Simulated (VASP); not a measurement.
YBiO2F2: elastic constants with PBEsol

Crystal: YBiO2F2.

```
Bi F O Y
1.0
     3.86840    0.00000    0.00000
     0.00000    3.86840    0.00000
     0.00000    0.00000    5.56149
Bi F O Y
1 2 2 1
Direct
  0.50000 0.50000 0.50000
  0.00000 0.50000 0.21554
  0.50000 0.00000 0.78446
  0.00000 0.50000 0.74516
  0.50000 0.00000 0.25484
  0.00000 0.00000 0.00000
```

```
Program                   : VASP 6.6.1
Task                      : elastic constants
Functional                : PBEsol
Potentials or basis       : VASP PAW PBE potentials, release 64 (Bi_d, F, O, Y_sv)
Cutoff                    : 600 eV
k mesh                    : 8 × 8 × 6
Occupations               : gaussian, width 0.01 eV
Spin                      : no spin polarisation
Dipole correction         : no
Ions in elastic constants : relaxed
Further INCAR settings    : ALGO = Normal; EDIFF = 1e-08; NBANDS = 35; IBRION = 6; POTIM = 0.015; NSW = 1; ISIF = 3
```

```yaml
Voigt_bulk_modulus: 130 GPa
Highest_phonon_frequency_at_Γ_LO-TO_splitting_left_out: 479 cm⁻¹
```

Phonon frequencies in cm⁻¹ (negative: imaginary):
| q point | frequencies |
| --- | --- |
| (0.000, 0.000, 0.000) | 0 0 0 95 95 177 177 185 206 227 255 255 331 331 395 397 397 479 |

Elastic tensor in Voigt notation (GPa, in the Cartesian axes of the cell as first typed):
```
193 128  77   0   0   0
128 193  77   0   0   0
 77  77 219   0   0   0
  0   0   0  29   0   0
  0   0   0   0  29   0
  0   0   0   0   0  80
```

Clamped-ion elastic tensor (GPa):
```
229 101  86   0   0   0
101 229  86   0   0   0
 86  86 249   0   0   0
  0   0   0  58   0   0
  0   0   0   0  58   0
  0   0   0   0   0  80
```

It took 33 min on 4 MPI ranks on Intel(R) Xeon(R) Platinum 8488C (Sapphire Rapids), with other jobs on the host, peak memory 0.82 GiB a rank.

Caveat: the PAW data sets were made with another functional, which shifts forces and pressure a little.
